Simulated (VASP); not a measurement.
Set up this calculation in VASP 6.6.1, as the native input.

```
Task                   : single point
Functional             : r2SCAN
Potentials or basis    : VASP PAW PBE potentials, release 64 (C)
Cutoff                 : 660 eV
k mesh                 : 12 × 12 × 12
Occupations            : gaussian, width 0.02 eV
Spin                   : no spin polarisation
Dipole correction      : no
Further INCAR settings : ALGO = Normal; EDIFF = 1e-06; NBANDS = 11
```

The system is C.

```
C
1.0
     0.00000    1.78014    1.78014
     1.78014    0.00000    1.78014
     1.78014    1.78014    0.00000
C
2
Direct
  0.75000 0.75000 0.75000
  0.50000 0.50000 0.50000
```

The input as run:

POSCAR

```
C
1.0
    0.0000000000      1.7801417893      1.7801417893
    1.7801417893      0.0000000000      1.7801417893
    1.7801417893      1.7801417893      0.0000000000
C
2
Direct
    0.7500000000      0.7500000000      0.7500000000
    0.5000000000      0.5000000000      0.5000000000
```

INCAR.step1

```
ALGO = Normal
EDIFF = 1E-5
ENCUT = 660
GGA = PE
GGA_COMPAT = False
ISMEAR = 0
LASPH = True
LCHARG = False
LREAL = False
LWAVE = True
NBANDS = 11
NELM = 120
PREC = Accurate
SIGMA = 0.02
```

INCAR.step2

```
ALGO = Normal
EDIFF = 1E-6
ENCUT = 660
GGA_COMPAT = False
ISIF = 2
ISMEAR = 0
ISTART = 1
LASPH = True
LCHARG = False
LMIXTAU = True
LREAL = False
LWAVE = False
METAGGA = R2SCAN
NBANDS = 11
NELM = 120
PREC = Accurate
SIGMA = 0.02
```

KPOINTS

```
k-points
0
Gamma
  12 12 12
```

Potentials or basis: VASP PAW PBE potentials, release 64 (C).

The run is started by

```sh
$ cat potpaw_PBE.64/C/POTCAR > POTCAR
$ cp INCAR.step1 INCAR
$ mpirun -np 1 vasp_std > vasp.out
$ cp INCAR.step2 INCAR
$ mpirun -np 1 vasp_std > vasp.out
```

It gave:

```
Pressure               : 0.1 GPa
Band gap on the k mesh : 4.36 eV (least direct gap 5.85 eV)
```

Caveat: the PAW data sets were made with another functional, which shifts forces and pressure a little.

It took 31 s on 1 thread of Intel Xeon 8259CL, on a shared host, peak memory 0.14 GiB.
